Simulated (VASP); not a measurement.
# Fe (Fm-3m) in VASP: a series of runs

The runs below take Fe through single point, with PBE.

Program: VASP 6.6.1. These are calculated values, not measurements. Logs are shortened: lines on timing, memory, paths and dates and some standing lists are left out, and cuts for length are marked.

## (1) The cell of the first run

The structure is cubic, space group Fm-3m (No. 225). The conventional cell has a = 3.754 Å, b = 3.754 Å, c = 3.754 Å, α = 90.00°, β = 90.00°, γ = 90.00°. Within 3.5 Å of Fe (site symmetry m-3m) lie 12 Fe at 2.65 Å.

This isn't the form of Fe at room conditions, which is bcc.

## (2) Single point, PBE, collinear spin, ferromagnetic start

Input file INCAR:

```
SYSTEM = Fe
  ALGO = Normal
  EDIFF = 1E-6
  ENCUT = 600
  GGA = PE
  GGA_COMPAT = .FALSE.
  ISIF = 2
  ISMEAR = -1
  ISPIN = 2
  LASPH = .TRUE.
  LCHARG = .FALSE.
  LMAXMIX = 4
  LORBIT = 11
  LREAL = .FALSE.
  LWAVE = .FALSE.
  MAGMOM = 3.04
  NBANDS = 14
  NELM = 200
  PREC = Accurate
  SIGMA = 0.1
```

Input file KPOINTS:

```
k-points
0
G
  8 8 8
  0 0 0
```

Input file POSCAR:

```
Fe
1.0
    0.0000000000      1.8769140000      1.8769140000
    1.8769140000      0.0000000000      1.8769140000
    1.8769140000      1.8769140000      0.0000000000
Fe
1
Direct
    0.0000000000      0.0000000000      0.0000000000
```

Potentials or basis: VASP PAW PBE potentials, release 64 (Fe).

Started as:

```console
> cat potpaw_PBE.64/Fe/POTCAR > POTCAR
> mpirun -np 1 vasp_std > vasp.out
```

OUTCAR:

```text
SYSTEM = Fe
   EDIFF = 1E-6
   ENCUT = 600
   GGA = PE
   ISIF = 2
   ISMEAR = -1
   ISPIN = 2
   LASPH = .TRUE.
   LORBIT = 11
   LREAL = .FALSE.
   NELM = 200
   PREC = Accurate

 ion  position               nearest neighbor table
   1  0.000  0.000  0.000-

  LATTYP: Found a face centered cubic cell.
 ALAT       =     3.7538280000

  Lattice vectors:

 A1 = (   0.0000000000,   1.8769140000,   1.8769140000)
 A2 = (   1.8769140000,   0.0000000000,   1.8769140000)
 A3 = (   1.8769140000,   1.8769140000,   0.0000000000)

Analysis of symmetry for initial positions (statically):
=====================================================================
 Subroutine PRICEL returns:
 Original cell was already a primitive cell.

 Routine SETGRP: Setting up the symmetry group for a
 face centered cubic supercell.

 Subroutine GETGRP returns: Found 48 space group operations
 (whereof 48 operations were pure point group operations)
 out of a pool of 48 trial point group operations.

The static configuration has the point symmetry O_h .

Analysis of symmetry for dynamics (positions and initial velocities):
=====================================================================
 Subroutine PRICEL returns:
 Original cell was already a primitive cell.

 Routine SETGRP: Setting up the symmetry group for a
 face centered cubic supercell.

 Subroutine GETGRP returns: Found 48 space group operations
 (whereof 48 operations were pure point group operations)
 out of a pool of 48 trial point group operations.

The dynamic configuration has the point symmetry O_h .

Analysis of structural, dynamic, and magnetic symmetry:
=====================================================================
 Subroutine PRICEL returns:
 Original cell was already a primitive cell.

 Routine SETGRP: Setting up the symmetry group for a
 face centered cubic supercell.

 Subroutine GETGRP returns: Found 48 space group operations
 (whereof 48 operations were pure point group operations)
 out of a pool of 48 trial point group operations.

The overall configuration has the point symmetry O_h .

 Subroutine INISYM returns: Found 48 space group operations
 (whereof 48 operations are pure point group operations),
 and found     1 'primitive' translations

----------------------------------------------------------------------------------------

                                     Primitive cell

  volume of cell :      13.2240

  direct lattice vectors                    reciprocal lattice vectors
     0.000000000  1.876914000  1.876914000    -0.266394731  0.266394731  0.266394731
     1.876914000  0.000000000  1.876914000     0.266394731 -0.266394731  0.266394731
     1.876914000  1.876914000  0.000000000     0.266394731  0.266394731 -0.266394731

  length of vectors
     2.654357234  2.654357234  2.654357234     0.461409209  0.461409209  0.461409209

  position of ions in fractional coordinates (direct lattice)
     0.000000000  0.000000000  0.000000000

  ion indices of the primitive-cell ions
   primitive index   ion index
                 1           1

----------------------------------------------------------------------------------------

 KPOINTS: k-points

Automatic generation of k-mesh.
 Grid dimensions read from file:
 generate k-points for:    8    8    8

 Generating k-lattice:

  Cartesian coordinates                     Fractional coordinates (reciprocal lattice)
    -0.033299341  0.033299341  0.033299341     0.125000000  0.000000000  0.000000000
     0.033299341 -0.033299341  0.033299341     0.000000000  0.125000000  0.000000000
     0.033299341  0.033299341 -0.033299341     0.000000000  0.000000000  0.125000000

  Length of vectors
     0.057676151  0.057676151  0.057676151

  Shift w.r.t. Gamma in fractional coordinates (k-lattice)
     0.000000000  0.000000000  0.000000000

 Subroutine IBZKPT returns following result:
 ===========================================

 Found     29 irreducible k-points:

 Following reciprocal coordinates:
            Coordinates               Weight
  0.000000  0.000000  0.000000      1.000000
  0.125000  0.000000  0.000000      8.000000
  0.250000  0.000000  0.000000      8.000000
  0.375000  0.000000  0.000000      8.000000
  0.500000  0.000000  0.000000      4.000000
  0.125000  0.125000  0.000000      6.000000
[... 16 lines left out ...]
  0.500000  0.250000  0.125000     48.000000
 -0.375000  0.250000  0.125000     24.000000
 [... further k-points ...]
   k-points           NKPTS =     29   k-points in BZ     NKDIM =     29   number of bands    NBANDS=     14
   number of dos      NEDOS =    301   number of ions     NIONS =      1
   total plane-waves  NPLWV =  13824
   dimension x,y,z NGX =    24 NGY =   24 NGZ =   24
   dimension x,y,z NGXF=    48 NGYF=   48 NGZF=   48
   ions per type =               1
   NGX,Y,Z   is equivalent  to a cutoff of  15.03, 15.03, 15.03 a.u.
   NGXF,Y,Z  is equivalent  to a cutoff of  30.06, 30.06, 30.06 a.u.
 SYSTEM =  Fe
   PREC   = accura    normal or accurate (medium, high low for compatibility)
   ISTART =      0    job   : 0-new  1-cont  2-samecut
   ICHARG =      2    charge: 1-file 2-atom 10-const
   ISPIN  =      2    spin polarized calculation?
   LNONCOLLINEAR =      F non collinear calculations
   LSORBIT =      F    spin-orbit coupling
   LASPH  =      T    aspherical Exc in radial PAW
   ENCUT  =  600.0 eV  44.10 Ry    6.64 a.u.   5.30  5.30  5.30*2*pi/ulx,y,z
   NELM   =    200;   NELMIN=  2; NELMDL= -5     # of ELM steps
   EDIFF  = 0.1E-05   stopping-criterion for ELM
   LREAL  =      F    real-space projection
   EDIFFG = 0.1E-04   stopping-criterion for IOM
   NSW    =      0    number of steps for IOM
   IBRION =     -1    ionic relax: 0-MD 1-quasi-New 2-CG
   NFREE  =      0    steps in history (QN), initial steepest desc. (CG)
   ISIF   =      2    stress and relaxation
   ISYM   =      2    0-nonsym 1-usesym 2-fastsym
   POTIM  = 0.5000    time-step for ionic-motion
   TEBEG  =    0.0;   TEEND  =   0.0 temperature during run
   PSTRESS=    0.0 pullay stress
   NELECT =       8.0000    total number of electrons
   NUPDOWN=      -1.0000    fix difference up-down
   EMIN   =  10.00;   EMAX   =-10.00  energy-range for DOS
   EFERMI =   0.00;   METHOD = LEGACY
   ISMEAR =    -1;   SIGMA  =   0.10  broadening in eV -4-tet -1-fermi 0-gaus
   EFERMI_NEDOS =   21; number of points for ismear=-14 and -15
   IALGO  =     38    algorithm
   IMIX   =      4    mixing-type and parameters
     AMIX     =   0.40;   BMIX     =  1.00
     AMIX_MAG =   1.60;   BMIX_MAG =  1.00
  volume/ion in A,a.u.               =      13.22        89.24
  Fermi-wavevector in a.u.,A,eV,Ry     =   1.384577  2.616471 26.083097  1.917054
  Thomas-Fermi vector in A             =   2.509068
   LORBIT       =     11    0 simple, 1 ext, 2 COOP (PROOUT), +10 PAW based schemes
   GGA     = PE    functional components
   LHFCALC =     F    Hartree Fock is set to
   AEXX    =    0.0000 exact exchange contribution
   IVDW    =     0    specifies the selected vdW correction
   LEPSILON=     F    determine dielectric tensor
   LRPA    =     F    only Hartree local field effects (RPA)
 spin polarized calculation
  energy-cutoff  :      600.00
  volume of cell :       13.22
 maximum number of plane-waves:       459
 NGX is ok and might be reduce to    24

 number of electron       8.0000001 magnetization       2.6953989

 Free energy of the ion-electron system (eV)
  ---------------------------------------------------
  ext. energy  EPLUGINS =         0.00000000
  ---------------------------------------------------
  free energy    TOTEN  =        -8.06374131 eV

  energy without entropy =       -8.02764103  energy(sigma->0) =       -8.04569117

 E-fermi :   4.7326     XC(G=0): -12.2684

 val. band max:        4.7320540370   @ k =   0.3750   0.2500   0.1250
 cond. band min:       4.7331173306   @ k =   0.3750   0.1250   0.0000
 fundamental gap:      0.0010632936
 Fermi energy:         4.7326101211

 spin component 1

 k-point     1 :       0.0000    0.0000    0.0000
  band No.  band energies     occupation
      1      -3.2230      1.00000
      2       2.2683      1.00000
      3       2.2683      1.00000
      4       2.2683      1.00000
      5       3.0722      1.00000
      6       3.0722      1.00000
      7      25.6325      0.00000
      8      28.9833      0.00000
      9      28.9833      0.00000
     10      28.9833      0.00000
     11      31.4854      0.00000
     12      31.4854      0.00000
     13      31.4854      0.00000
     14      34.3758      0.00000
[... 375 lines left out ...]
 k-point    24 :      -0.3750    0.2500    0.1250
  band No.  band energies     occupation
      1       0.9209      1.00000
      2       1.4652      1.00000
      3       2.2643      1.00000
      4       2.6646      1.00000
      5       3.8465      0.99986
      6       7.7153      0.00000
      7      10.1821      0.00000
      8      18.9084      0.00000
      9      19.6316      0.00000
     10      27.4011      0.00000
     11      30.9656      0.00000
     12      37.3480      0.00000
     13      39.5289      0.00000
     14      40.1986      0.00000

 [... further k-points ...]

 spin component 2

 k-point     1 :       0.0000    0.0000    0.0000
  band No.  band energies     occupation
      1      -3.0052      1.00000
      2       4.7269      0.51427
      3       4.7270      0.51409
      4       4.7270      0.51408
      5       6.1654      0.00000
      6       6.1655      0.00000
      7      25.2051      0.00000
      8      29.4002      0.00000
      9      29.4002      0.00000
     10      29.4002      0.00000
     11      32.1865      0.00000
     12      32.1865      0.00000
     13      32.1865      0.00000
     14      33.7037      0.00000
[... 375 lines left out ...]
 k-point    24 :      -0.3750    0.2500    0.1250
  band No.  band energies     occupation
      1       2.5745      1.00000
      2       3.4706      1.00000
      3       4.2680      0.99049
      4       5.4561      0.00072
      5       6.7159      0.00000
      6       9.1625      0.00000
      7      11.6462      0.00000
      8      19.5423      0.00000
      9      20.4335      0.00000
     10      27.6770      0.00000
     11      31.4731      0.00000
     12      37.5969      0.00000
     13      40.0745      0.00000
     14      40.9619      0.00000

 [... further k-points ...]

------------------------ aborting loop because EDIFF is reached ----------------------------------------

  FORCE on cell =-STRESS in cart. coord.  units (eV):
  Direction    XX          YY          ZZ          XY          YZ          ZX
  --------------------------------------------------------------------------------------
  -------------------------------------------------------------------------------------
  Total       -1.0576265     -1.0576265     -1.0576265      0.0000000      0.0000000      0.0000000
  in kB     -128.1385402   -128.1385402   -128.1385402      0.0000000      0.0000000      0.0000000
  external PRESSURE =    -128.1385402 kB  Pullay stress =       0.0000000 kB

 VOLUME and BASIS-vectors are now :
 -----------------------------------------------------------------------------
  energy-cutoff  :      600.00
  volume of cell :       13.22
      direct lattice vectors                 reciprocal lattice vectors
     0.000000000  1.876914000  1.876914000    -0.266394731  0.266394731  0.266394731
     1.876914000  0.000000000  1.876914000     0.266394731 -0.266394731  0.266394731
     1.876914000  1.876914000  0.000000000     0.266394731  0.266394731 -0.266394731

 POSITION                                       TOTAL-FORCE (eV/Angst)
 -----------------------------------------------------------------------------------
      0.00000      0.00000      0.00000        -0.000000      0.000000     -0.000000
 -----------------------------------------------------------------------------------
    total drift:                               -0.000000      0.000000     -0.000000

  FREE ENERGIE OF THE ION-ELECTRON SYSTEM (eV)
  ---------------------------------------------------
  free  energy   TOTEN  =        -8.0637413098 eV

  energy  without entropy=       -8.0276410345  energy(sigma->0) =       -8.04569117

 total charge

# of ion       s       p       d       tot
------------------------------------------
    1        0.439   0.431   6.123   6.993

 magnetization (x)

# of ion       s       p       d       tot
------------------------------------------
    1       -0.015  -0.048   2.771   2.708
```

Run time: 13 s. Hardware: 1 thread of Intel Xeon Platinum 8259CL at 2.50GHz (Skylake/Cascade Lake), shared host; peak memory 0.14 GiB.

Results:

```yaml
Free_energy: -8.0637 eV
Pressure: -12.8 GPa
Net_moment: 2.70 μB per cell
Site_moments: Fe +2.71 μB
Valence_electrons_inside_the_program's_atomic_spheres: Fe 6.99
```

Caveat: the k points lie up to 0.36 Å⁻¹ apart.

(Part 1 of 2 ends here.)
